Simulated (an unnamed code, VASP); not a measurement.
Zr3O: VASP beside the unnamed code

```
Zr O
1.0
     5.41373    0.00000    0.00000
    -2.70686    4.68842    0.00000
     0.00000    0.00000    5.48573
Zr O
6 2
Direct
  0.35290 0.00000 0.00000
  0.35290 0.35290 0.50000
  0.00000 0.35290 0.00000
  0.64710 0.00000 0.50000
  0.64710 0.64710 0.00000
  0.00000 0.64710 0.50000
  0.33333 0.66667 0.25000
  0.66667 0.33333 0.75000
```

Alike in both runs: task single point; functional PBEsol; k mesh 9 × 9 × 8; occupations gaussian, width 0.15 eV; no spin polarisation.

|  | VASP | unnamed code |
| --- | --- | --- |
| version | VASP 6.6.1 | unnamed code |
| potentials or method | VASP PAW PBE potentials, release 64 (Zr_sv, O) | scalar-relativistic, plane waves, PAW |
| plane-wave cutoff (eV) | 520 | 520 |
| valence electrons in the cell | 84 | 84 |

The unnamed code gave:

* gap on the k mesh at the Fermi level (eV): none
* pressure (GPa): 2.6
* traceless stress, the component that is largest in VASP (GPa): -6.75
* rms of the force components (eV/Å): 0.456

Task: Which values does VASP return?

Result: gap on the k mesh at the Fermi level (eV): none; pressure (GPa): 2.8; traceless stress, the component that is largest in VASP (GPa): -6.73; rms of the force components (eV/Å): 0.463.

VASP's potentials were made for PBE, not for PBEsol, and the unnamed code warns of the same on its side. Atom by atom the forces differ by 0.007 eV/Å (rms over components). A gap of «none» marks a metal or a gap that the smearing closes.

Run times:

- unnamed code: 10 s of wall time on 4 threads of an Intel Xeon Platinum 8375C (Ice Lake), started by `dft run input.yaml --threads 4 --pin off --max-ram 8192MiB --backend cpu --events-out ev --progress --plain --runs-dir out`.

Each time is that of a single run on a shared host, so it is rough. A run may also have computed things that aren't shown. The unnamed code was a development build. These times show the scale of the cost.
